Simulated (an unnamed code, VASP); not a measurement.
**Two plane-wave programs on La4HfO**

INCAR

```
SYSTEM = La4HfO
ALGO = Normal ; EDIFF = 1E-6
EDIFFG = -0.01 ; ENCUT = 600
GGA = PE ; IBRION = 2
ISIF = 3 ; ISMEAR = 0
LASPH = .TRUE. ; LCHARG = .FALSE.
LREAL = .FALSE. ; LWAVE = .FALSE.
NELM = 60 ; NSW = 100
PREC = Accurate ; SIGMA = 0.1
```

The input KPOINTS:

```
k-points
0
G
  8 8 8
  0 0 0
```

The input POSCAR:

```
La4HfO
1.0
    0.0000000000      4.4800895463      4.4800895463
    4.4800895463      0.0000000000      4.4800895463
    4.4800895463      4.4800895463      0.0000000000
La Hf O
4 1 1
Direct
    0.6245379103      0.6245379103      0.1263862692
    0.6245379103      0.1263862692      0.6245379103
    0.1263862692      0.6245379103      0.6245379103
    0.6245379103      0.6245379103      0.6245379103
    0.2500000000      0.2500000000      0.2500000000
    0.0000000000      0.0000000000      0.0000000000
```

Input for the unnamed code:

```yaml
crystal:
  lattice:
    - [0.0, 4.4800895463, 4.4800895463]
    - [4.4800895463, 0.0, 4.4800895463]
    - [4.4800895463, 4.4800895463, 0.0]
  atoms:
    - { symbol: La, position: [0.6245379103, 0.6245379103, 0.1263862692] }
    - { symbol: La, position: [0.6245379103, 0.1263862692, 0.6245379103] }
    - { symbol: La, position: [0.1263862692, 0.6245379103, 0.6245379103] }
    - { symbol: La, position: [0.6245379103, 0.6245379103, 0.6245379103] }
    - { symbol: Hf, position: [0.25, 0.25, 0.25] }
    - { symbol: O, position: [0.0, 0.0, 0.0] }
basis:
  ecutwfc: 420
kpoints:
  mp_grid: { grid: [8, 8, 8] }
hamiltonian:
  xc: pbe
scf:
  occupations: { method: gaussian, width: 0.1 }
output:
  forces: true
  stress: true
  eigenvalues: true
relax:
  adjacent_minimum: "off"
  f_tol: 0.01
  max_steps: 80
  cell: { stress_tol: 0.05 }
```

Change from the starting cell: species swapped into the ZrAlCo4 type (F-43m, No. 216).

Alike in both runs: task relaxation of cell and atoms; functional PBE; k mesh 8 × 8 × 8; occupations gaussian, width 0.1 eV; no spin polarisation.

```csv
,VASP,unnamed code
version,VASP 6.6.1,unnamed code
potentials or method,"VASP PAW PBE potentials, release 64 (La, Hf_pv, O)","scalar-relativistic, plane waves, PAW"
plane-wave cutoff (eV),600,420
valence electrons in the cell,60,76
```

```tsv
	VASP	unnamed code	unnamed code less VASP
gap on the k mesh at the Fermi level, each at its own relaxed structure (eV)	none	none	-
relaxed volume (Å³/atom)	29.64	29.70	+0.059
relaxed length of the cell vector where the two differ most in proportion (Å)	6.312	6.316	+0.0042
```

A gap of «none» marks a metal or a gap that the smearing closes. VASP's potentials hold 60 valence electrons a cell and the unnamed code's 76, so a difference there can come from the potentials and not from the codes.

Spin-orbit coupling is off throughout.

Time and hardware:

|  | unnamed code | VASP |
| --- | --- | --- |
| wall time | 46 s | not given |
| run on | 1 thread | 1 core |
| processor | AMD EPYC 9R45 (Zen 5) | AMD EPYC 7R13 (Zen 3) |
| launch command | `dft run input.yaml --threads 1 --pin off --max-ram 2560MiB --backend cpu --events-out ev --progress --plain --runs-dir out` | `mpirun -np 1 vasp_std > vasp.out` |

Each run was timed once on a shared host, so it is rough. The unnamed code's time covers its whole relaxation, of 4 steps. The unnamed code was a development build. These times show the scale of the cost.
